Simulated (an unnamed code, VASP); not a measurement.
## SrAl2O2 in VASP and in the unnamed code

```
Sr Al O
1.0
     3.07089    0.00000    0.00000
    -1.53544    2.65947    0.00000
     0.00000    0.00000    8.27285
Sr Al O
1 2 2
Direct
  0.00000 0.00000 0.00000
  0.33333 0.66667 0.63013
  0.66667 0.33333 0.36987
  0.33333 0.66667 0.24056
  0.66667 0.33333 0.75944
```

Change from the starting cell: species swapped into the MgZn2Sb2 type (P-3m1, No. 164).

Alike in both runs: functional PBE; k mesh 6 × 6 × 4; occupations gaussian, width 0.1 eV; no spin polarisation.

The unnamed code relaxed the structure, and its values are those at the end. VASP's run is a single point on that final structure, the one shown.

|  | VASP | unnamed code |
| --- | --- | --- |
| version | VASP 6.6.1 | unnamed code |
| potentials or method | VASP PAW PBE potentials, release 64 (Sr_sv, Al, O) | scalar-relativistic, plane waves, PAW |
| plane-wave cutoff (eV) | 520 | 420 |
| valence electrons in the cell | 28 | 28 |

```csv
,VASP,unnamed code,unnamed code less VASP
gap on the k mesh at the Fermi level (eV),none,none,-
pressure (GPa),0.4,0.2,-0.23
rms of the force components (eV/Å),0.009,0.009,-0.0001
```

A gap of «none» marks a metal or a gap that the smearing closes.

The k mesh is coarse, so the values compare programs but aren't converged.

Cost of the runs:

- unnamed code: 60 s of wall time on 1 thread of an Intel Xeon at 2.7 GHz, started by `dft run input.yaml --threads 1 --pin off --max-ram 2560MiB --backend cpu --events-out ev --progress --plain --runs-dir out`.

Each run was timed once on a shared host, so it is rough. The unnamed code's time covers its whole relaxation, of 18 steps. The unnamed code was a development build.
